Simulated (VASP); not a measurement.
Input of a VASP 6.6.1 run:

File INCAR:

```
  PREC = Accurate
  ENCUT = 520
  EDIFF = 1E-6
  ISMEAR = 0
  SIGMA = 0.15
  LREAL = False
  LASPH = True
  NELM = 60
  ALGO = Normal
  ISIF = 2
  LWAVE = False
  LCHARG = True
  GGA = CA
  LELF = True
  LVHAR = True
  NBANDS = 21
```

Contents of KPOINTS:

```
regular mesh
0
Gamma
  14 14 14
```

Contents of POSCAR:

```
Ge
1.0
    0.0000000000      2.7450823156      2.9419727228
    2.7450823156      0.0000000000      2.9419727228
    2.7450823156      2.7450823156      0.0000000000
Ge
2
Direct
    0.5087522293      0.4912477707      0.4912477707
    0.7412477707      0.7587522293      0.7587522293
```

Potentials or basis: VASP PAW LDA potentials, release 64 (Ge_d).

The run is started by

```bash
$ cat potpaw_LDA.64/Ge_d/POTCAR > POTCAR
$ mpirun -np 1 vasp_std > vasp.out
```

Task: Estimate the band gap on the k mesh.

Result: Zero (bands 14 and 15 overlap by 0.36 eV).

Task: Predict the pressure.

Result: 0.7 GPa.

Forces on the atoms (eV/Å):
```
Ge   1.051  0.000  0.000
Ge  -1.051  0.000  0.000
```

Caveat: the cell differs from its parent crystal (atoms displaced along a vibrational mode, the cell strained); the stress differs along the axes, from -3 to 3 GPa; semilocal functionals underestimate gaps, and a narrow one can read as zero; forces of over 1 eV/Å act on the atoms, so gaps and moduli don't describe the material at rest.

The LDA single point behind this (2 atoms in its input) needed 14 min of wall time on one MPI rank of Intel Xeon 8259CL. The host was shared with other jobs.
